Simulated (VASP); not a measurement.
# TaMnB4 (P6/mmm) in VASP: settings compared

TaMnB4 is run at these levels: LDA, PBE; tasks: single point.

All numbers are computed with VASP 6.6.1; they aren't measurements. Logs are shortened: lines on timing, memory, paths and dates and some standing lists are left out, and cuts for length are marked.

**1. The cell of the first run**

Symmetry: P6/mmm, No. 191, hexagonal system. The conventional cell has a = 3.052 Å, b = 3.052 Å, c = 6.282 Å, α = 90.00°, β = 90.00°, γ = 120.00°. Within 3.2 Å of Ta (site symmetry 6/mmm) lie 12 B at 2.43 Å and 6 Ta at 3.05 Å and 2 Mn at 3.14 Å. Within 3.2 Å of Mn (site symmetry 6/mmm) lie 12 B at 2.30 Å and 6 Mn at 3.05 Å and 2 Ta at 3.14 Å. B (site symmetry 3m) has 3 B at 1.76 Å and 3 Mn at 2.30 Å within 2.3 Å.

**2. Single point, LDA, collinear spin, ferromagnetic start**

Input file INCAR:

```
PREC     = Accurate       # precision mode
ENCUT    = 500            # plane-wave cutoff, eV
EDIFF    = 1E-6           # SCF threshold, eV
ISMEAR   = 0              # smearing method
SIGMA    = 0.2            # smearing width, eV
LREAL    = False          # projectors in reciprocal space
LASPH    = True           # aspherical terms in the spheres
NELM     = 200            # most SCF steps
ALGO     = Normal         # electronic algorithm
ISIF     = 2              # what is computed and relaxed
LWAVE    = False          # write WAVECAR
LCHARG   = False          # write CHGCAR
ISPIN    = 2              # spin polarisation
MAGMOM   = 0 2.35 0 0 0 0 # initial moments
LORBIT   = 11             # projections on sites
LMAXMIX  = 4              # l up to which the mixer works
NBANDS   = 31             # bands
GGA_COMPAT= False
```

Input file KPOINTS:

```
Automatic mesh
0
Gamma
  12 12 6
```

Input file POSCAR:

```
TaMnB4
1.0
    3.0518270433      0.0000000000      0.0000000000
   -1.5259135217      2.6429597475      0.0000000000
    0.0000000000      0.0000000000      6.2816302184
Ta Mn B
1 1 4
Direct
    0.0000000000      0.0000000000      0.5000000000
    0.0000000000      0.0000000000      0.0000000000
    0.3333333333      0.6666666667      0.7658637647
    0.3333333333      0.6666666667      0.2341362353
    0.6666666667      0.3333333333      0.7658637647
    0.6666666667      0.3333333333      0.2341362353
```

Potentials or basis: VASP PAW LDA potentials, release 64 (Ta_pv, Mn_pv, B).

Run with:

```
$ cat potpaw_LDA.64/Ta_pv/POTCAR potpaw_LDA.64/Mn_pv/POTCAR potpaw_LDA.64/B/POTCAR > POTCAR
$ mpirun -np 1 vasp_std > vasp.out
```

OUTCAR:

```text
PREC = Accurate
   ENCUT = 500
   EDIFF = 1E-6
   ISMEAR = 0
   LREAL = False
   LASPH = True
   NELM = 200
   ISIF = 2
   ISPIN = 2
   LORBIT = 11

 ion  position               nearest neighbor table
   1  0.000  0.000  0.500-   3 2.43   4 2.43   5 2.43   6 2.43   5 2.43   6 2.43   3 2.43   4 2.43
                             5 2.43   6 2.43   3 2.43   4 2.43   2 3.14   2 3.14
   2  0.000  0.000  0.000-   3 2.30   4 2.30   5 2.30   6 2.30   5 2.30   6 2.30   3 2.30   4 2.30
                             5 2.30   6 2.30   3 2.30   4 2.30   1 3.14   1 3.14
   3  0.333  0.667  0.766-   5 1.76   5 1.76   5 1.76   2 2.30   2 2.30   2 2.30   1 2.43   1 2.43
                             1 2.43
   4  0.333  0.667  0.234-   6 1.76   6 1.76   6 1.76   2 2.30   2 2.30   2 2.30   1 2.43   1 2.43
                             1 2.43
   5  0.667  0.333  0.766-   3 1.76   3 1.76   3 1.76   2 2.30   2 2.30   2 2.30   1 2.43   1 2.43
                             1 2.43
   6  0.667  0.333  0.234-   4 1.76   4 1.76   4 1.76   2 2.30   2 2.30   2 2.30   1 2.43   1 2.43
                             1 2.43

  LATTYP: Found a hexagonal cell.
 ALAT       =     3.0518270433
 C/A-ratio  =     2.0583178959

  Lattice vectors:

 A1 = (   3.0518270433,   0.0000000000,   0.0000000000)
 A2 = (  -1.5259135217,   2.6429597475,   0.0000000000)
 A3 = (   0.0000000000,   0.0000000000,   6.2816302184)

Analysis of symmetry for initial positions (statically):
=====================================================================
 Subroutine PRICEL returns:
 Original cell was already a primitive cell.

 Routine SETGRP: Setting up the symmetry group for a
 hexagonal supercell.

 Subroutine GETGRP returns: Found 24 space group operations
 (whereof 24 operations were pure point group operations)
 out of a pool of 24 trial point group operations.

The static configuration has the point symmetry D_6h.

Analysis of symmetry for dynamics (positions and initial velocities):
=====================================================================
 Subroutine PRICEL returns:
 Original cell was already a primitive cell.

 Routine SETGRP: Setting up the symmetry group for a
 hexagonal supercell.

 Subroutine GETGRP returns: Found 24 space group operations
 (whereof 24 operations were pure point group operations)
 out of a pool of 24 trial point group operations.

The dynamic configuration has the point symmetry D_6h.

Analysis of structural, dynamic, and magnetic symmetry:
=====================================================================
 Subroutine PRICEL returns:
 Original cell was already a primitive cell.

 Routine SETGRP: Setting up the symmetry group for a
 hexagonal supercell.

 Subroutine GETGRP returns: Found 24 space group operations
 (whereof 24 operations were pure point group operations)
 out of a pool of 24 trial point group operations.

The overall configuration has the point symmetry D_6h.

 Subroutine INISYM returns: Found 24 space group operations
 (whereof 24 operations are pure point group operations),
 and found     1 'primitive' translations

----------------------------------------------------------------------------------------

                                     Primitive cell

  volume of cell :      50.6667

  direct lattice vectors                    reciprocal lattice vectors
     3.051827043  0.000000000  0.000000000     0.327672567  0.189181845  0.000000000
    -1.525913522  2.642959747  0.000000000     0.000000000  0.378363689  0.000000000
     0.000000000  0.000000000  6.281630218     0.000000000  0.000000000  0.159194344

  length of vectors
     3.051827043  3.051827043  6.281630218     0.378363689  0.378363689  0.159194344

  position of ions in fractional coordinates (direct lattice)
     0.000000000  0.000000000  0.500000000
     0.000000000  0.000000000  0.000000000
     0.333333333  0.666666667  0.765863765
     0.333333333  0.666666667  0.234136235
     0.666666667  0.333333333  0.765863765
     0.666666667  0.333333333  0.234136235

  ion indices of the primitive-cell ions
   primitive index   ion index
                 1           1
                 2           2
                 3           3
                 4           4
                 5           5
                 6           6

----------------------------------------------------------------------------------------

 KPOINTS: Automatic mesh

Automatic generation of k-mesh.
 Grid dimensions read from file:
 generate k-points for:   12   12    6

 Generating k-lattice:

  Cartesian coordinates                     Fractional coordinates (reciprocal lattice)
     0.027306047  0.015765154  0.000000000     0.083333333 -0.000000000  0.000000000
     0.000000000  0.031530307  0.000000000     0.000000000  0.083333333  0.000000000
     0.000000000  0.000000000  0.026532391     0.000000000  0.000000000  0.166666667

  Length of vectors
     0.031530307  0.031530307  0.026532391

  Shift w.r.t. Gamma in fractional coordinates (k-lattice)
     0.000000000  0.000000000  0.000000000

 Subroutine IBZKPT returns following result:
 ===========================================

 Found     76 irreducible k-points:

 Following reciprocal coordinates:
            Coordinates               Weight
  0.000000  0.000000  0.000000      1.000000
  0.083333 -0.000000  0.000000      6.000000
  0.166667  0.000000  0.000000      6.000000
  0.250000 -0.000000  0.000000      6.000000
  0.333333  0.000000  0.000000      6.000000
  0.416667  0.000000  0.000000      6.000000
[... 16 lines left out ...]
  0.250000 -0.000000  0.166667     12.000000
  0.333333  0.000000  0.166667     12.000000
 [... further k-points ...]
   k-points           NKPTS =     76   k-points in BZ     NKDIM =     76   number of bands    NBANDS=     31
   number of dos      NEDOS =    301   number of ions     NIONS =      6
   total plane-waves  NPLWV =  27648
   dimension x,y,z NGX =    24 NGY =   24 NGZ =   48
   dimension x,y,z NGXF=    48 NGYF=   48 NGZF=   96
   ions per type =               1   1   4
   NGX,Y,Z   is equivalent  to a cutoff of  13.07, 13.07, 12.70 a.u.
   NGXF,Y,Z  is equivalent  to a cutoff of  26.15, 26.15, 25.41 a.u.
 SYSTEM =  unknown system
   PREC   = accura    normal or accurate (medium, high low for compatibility)
   ISTART =      0    job   : 0-new  1-cont  2-samecut
   ICHARG =      2    charge: 1-file 2-atom 10-const
   ISPIN  =      2    spin polarized calculation?
   LNONCOLLINEAR =      F non collinear calculations
   LSORBIT =      F    spin-orbit coupling
   LASPH  =      T    aspherical Exc in radial PAW
   ENCUT  =  500.0 eV  36.75 Ry    6.06 a.u.   5.56  5.56 11.45*2*pi/ulx,y,z
   NELM   =    200;   NELMIN=  2; NELMDL= -5     # of ELM steps
   EDIFF  = 0.1E-05   stopping-criterion for ELM
   LREAL  =      F    real-space projection
   EDIFFG = 0.1E-04   stopping-criterion for IOM
   NSW    =      0    number of steps for IOM
   IBRION =     -1    ionic relax: 0-MD 1-quasi-New 2-CG
   NFREE  =      0    steps in history (QN), initial steepest desc. (CG)
   ISIF   =      2    stress and relaxation
   ISYM   =      2    0-nonsym 1-usesym 2-fastsym
   POTIM  = 0.5000    time-step for ionic-motion
   TEBEG  =    0.0;   TEEND  =   0.0 temperature during run
   PSTRESS=    0.0 pullay stress
   NELECT =      36.0000    total number of electrons
   NUPDOWN=      -1.0000    fix difference up-down
   EMIN   =  10.00;   EMAX   =-10.00  energy-range for DOS
   EFERMI =   0.00;   METHOD = LEGACY
   ISMEAR =     0;   SIGMA  =   0.20  broadening in eV -4-tet -1-fermi 0-gaus
   EFERMI_NEDOS =   21; number of points for ismear=-14 and -15
   IALGO  =     38    algorithm
   IMIX   =      4    mixing-type and parameters
     AMIX     =   0.40;   BMIX     =  1.00
     AMIX_MAG =   1.60;   BMIX_MAG =  1.00
  volume/ion in A,a.u.               =       8.44        56.99
  Fermi-wavevector in a.u.,A,eV,Ry     =   1.460836  2.760579 29.035392  2.134041
  Thomas-Fermi vector in A             =   2.577238
   LORBIT       =     11    0 simple, 1 ext, 2 COOP (PROOUT), +10 PAW based schemes
   GGA     = CA    functional components
   LHFCALC =     F    Hartree Fock is set to
   AEXX    =    0.0000 exact exchange contribution
   IVDW    =     0    specifies the selected vdW correction
   LEPSILON=     F    determine dielectric tensor
   LRPA    =     F    only Hartree local field effects (RPA)
 spin polarized calculation
 Gauss-broadening in eV      SIGMA  =   0.20
  energy-cutoff  :      500.00
  volume of cell :       50.67
 maximum number of plane-waves:      1330
 NGX is ok and might be reduce to    24

 number of electron      35.9999996 magnetization       2.0565593

 Free energy of the ion-electron system (eV)
  ---------------------------------------------------
  ext. energy  EPLUGINS =         0.00000000
  ---------------------------------------------------
  free energy    TOTEN  =       -55.84809695 eV

  energy without entropy =      -55.81246054  energy(sigma->0) =      -55.83027875

 E-fermi :   9.4665     XC(G=0): -13.3415

 val. band max:        9.4644114742   @ k =   0.1667   0.1667   0.1667
 cond. band min:       9.4869829971   @ k =   0.3333   0.0833   0.5000
 fundamental gap:      0.0225715228
 Fermi energy:         9.4664943831

 spin component 1

 k-point     1 :       0.0000    0.0000    0.0000
  band No.  band energies     occupation
      1     -39.5633      1.00000
      2     -39.3633      1.00000
      3     -39.3633      1.00000
      4     -25.8641      1.00000
      5     -25.2424      1.00000
      6     -25.2424      1.00000
[... 22 lines left out ...]
     29      17.3422      0.00000
     30      18.1297      0.00000
[... 728 lines left out ...]
  band No.  band energies     occupation
      1     -39.5544      1.00000
      2     -39.4214      1.00000
      3     -39.3776      1.00000
      4     -25.7831      1.00000
      5     -25.7619      1.00000
      6     -25.3676      1.00000
[... 22 lines left out ...]
     29      18.6047      0.00000
     30      20.2845      0.00000

 [... further k-points ...]

 spin component 2

 k-point     1 :       0.0000    0.0000    0.0000
  band No.  band energies     occupation
      1     -37.5968      1.00000
      2     -37.3306      1.00000
      3     -37.3306      1.00000
      4     -25.8716      1.00000
      5     -25.2497      1.00000
      6     -25.2497      1.00000
[... 22 lines left out ...]
     29      17.3807      0.00000
     30      18.3049      0.00000
[... 728 lines left out ...]
  band No.  band energies     occupation
      1     -37.5864      1.00000
      2     -37.3962      1.00000
      3     -37.3467      1.00000
      4     -25.7900      1.00000
      5     -25.7698      1.00000
      6     -25.3748      1.00000
[... 22 lines left out ...]
     29      18.8076      0.00000
     30      20.3244      0.00000

 [... further k-points ...]

 [bands above 30 left out]

------------------------ aborting loop because EDIFF is reached ----------------------------------------

  FORCE on cell =-STRESS in cart. coord.  units (eV):
  Direction    XX          YY          ZZ          XY          YZ          ZX
  --------------------------------------------------------------------------------------
  -------------------------------------------------------------------------------------
  Total       -3.8044930     -3.8044930     -4.5970813      0.0000000      0.0000000     -0.0000000
  in kB     -120.3052374   -120.3052374   -145.3683745      0.0000000      0.0000000     -0.0000000
  external PRESSURE =    -128.6596165 kB  Pullay stress =       0.0000000 kB

 VOLUME and BASIS-vectors are now :
 -----------------------------------------------------------------------------
  energy-cutoff  :      500.00
  volume of cell :       50.67
      direct lattice vectors                 reciprocal lattice vectors
     3.051827043  0.000000000  0.000000000     0.327672567  0.189181845  0.000000000
    -1.525913522  2.642959747  0.000000000     0.000000000  0.378363689  0.000000000
     0.000000000  0.000000000  6.281630218     0.000000000  0.000000000  0.159194344

 POSITION                                       TOTAL-FORCE (eV/Angst)
 -----------------------------------------------------------------------------------
      0.00000      0.00000      3.14082         0.000000      0.000000      0.000000
      0.00000      0.00000      0.00000         0.000000      0.000000      0.000000
     -0.00000      1.76197      4.81087        -0.000000      0.000000      0.073608
     -0.00000      1.76197      1.47076        -0.000000      0.000000     -0.073608
      1.52591      0.88099      4.81087        -0.000000     -0.000000      0.073608
      1.52591      0.88099      1.47076         0.000000      0.000000     -0.073608
 -----------------------------------------------------------------------------------
    total drift:                               -0.000000      0.000000      0.000000

  FREE ENERGIE OF THE ION-ELECTRON SYSTEM (eV)
  ---------------------------------------------------
  free  energy   TOTEN  =       -55.8480969474 eV

  energy  without entropy=      -55.8124605445  energy(sigma->0) =      -55.83027875

 total charge

# of ion       s       p       d       tot
------------------------------------------
    1        0.285   6.239   2.555   9.079
    2        0.267   6.328   5.316  11.911
    3        0.661   1.324   0.000   1.984
    4        0.661   1.324   0.000   1.984
    5        0.661   1.324   0.000   1.984
    6        0.661   1.324   0.000   1.984
--------------------------------------------------
tot          3.195  17.861   7.871  28.927

 magnetization (x)

# of ion       s       p       d       tot
------------------------------------------
    1       -0.000   0.000  -0.016  -0.017
    2        0.009   0.013   2.011   2.033
    3       -0.002   0.003   0.000   0.001
    4       -0.002   0.003   0.000   0.001
    5       -0.002   0.003   0.000   0.001
    6       -0.002   0.003   0.000   0.001
--------------------------------------------------
tot          0.001   0.025   1.995   2.021
```

It took 4.6 min on 1 thread of Oxide Virtual Turin-like, shared host; peak memory 0.26 GiB.

What came out:

- Free energy: -55.8481 eV
- Pressure: -12.9 GPa
- Largest force: 0.074 eV/Å
- Net moment: 2.06 μB per cell
- Site moments: Ta -0.02; Mn +2.03; B +0.00 μB
- Valence electrons inside the program's atomic spheres: Ta 9.08; Mn 11.91; B 1.98

Forces on the atoms (eV/Å):
```
Ta   0.000  0.000  0.000
Mn   0.000  0.000  0.000
B    0.000  0.000  0.074
B    0.000  0.000 -0.074
B    0.000  0.000  0.074
B    0.000  0.000 -0.074
```

Caveat: the cell stands under tension; spin-orbit coupling is left out, which moves the levels of the heavy elements; a cell with one magnetic atom can't hold antiferromagnetic order, which such compounds often take.

**3. Single point, PBE, non-collinear spin, typed start, spin-orbit coupling**

Input file INCAR:

```
SYSTEM = TaMnB4
PREC = Accurate
ENCUT = 520
EDIFF = 1E-7
ISMEAR = 0
SIGMA = 0.1
LREAL = .FALSE.
LASPH = .TRUE.
NELM = 150
ALGO = Normal
ISIF = 2
LWAVE = .FALSE.
LCHARG = .FALSE.
MAGMOM = 0 0 0 0 0 2.35 0 0 0 0 0 0 0 0 0 0 0 0
LORBIT = 11
LSORBIT = .TRUE.
GGA_COMPAT = .FALSE.
LORBMOM = .TRUE.
LMAXMIX = 4
GGA = PE
NBANDS = 52
KPAR = 4
```

Input file KPOINTS:

```
Automatic mesh
0
G
  12 12 6
  0 0 0
```

Input file POSCAR:

```
TaMnB4
1.0
    3.0519134742      0.0000000000      0.0000000000
   -1.5259567371      2.6430345988      0.0000000000
    0.0000000000      0.0000000000      6.2813188335
Ta Mn B
1 1 4
Direct
    0.0000000000      0.0000000000      0.5000000000
    0.0000000000      0.0000000000      0.0000000000
    0.3333333333      0.6666666667      0.7657949874
    0.3333333333      0.6666666667      0.2342050126
    0.6666666667      0.3333333333      0.7657949874
    0.6666666667      0.3333333333      0.2342050126
```

Potentials or basis: VASP PAW PBE potentials, release 64 (Ta_pv, Mn_pv, B).

Run with:

```
$ cat potpaw_PBE.64/Ta_pv/POTCAR potpaw_PBE.64/Mn_pv/POTCAR potpaw_PBE.64/B/POTCAR > POTCAR
$ mpirun -np 4 vasp_ncl > vasp.out
```

Run time: 8.3 min. Hardware: 4 MPI ranks of Oxide Virtual Turin-like, shared host; peak memory 0.57 GiB.

It converged, with:

```yaml
Free_energy: -51.2838 eV
Pressure: 0.6 GPa
Largest_force: 0.024 eV/Å
Net_moment: 2.18 μB per cell
Valence_electrons_inside_the_program's_atomic_spheres: Ta 9.06; Mn 11.87; B 1.99
```

Forces in eV/Å, atoms in the order of the input:
```
Ta   0.000  0.000  0.000
Mn   0.000  0.000  0.000
B    0.000  0.000  0.024
B    0.000  0.000 -0.024
B    0.000  0.000  0.024
B    0.000  0.000 -0.024
```

Stress tensor (GPa, compression positive):
```
0.46 0.00 0.00
0.00 0.46 0.00
0.00 0.00 0.76
```

Moments on the atoms (μB; x, y, z):
```
Ta   0.00  0.00 -0.04
Mn   0.00  0.00  2.24
B    0.00  0.00  0.00
B    0.00  0.00  0.00
B    0.00  0.00  0.00
B    0.00  0.00  0.00
```

Caveat: a cell with one magnetic atom can't hold antiferromagnetic order, which such compounds often take.
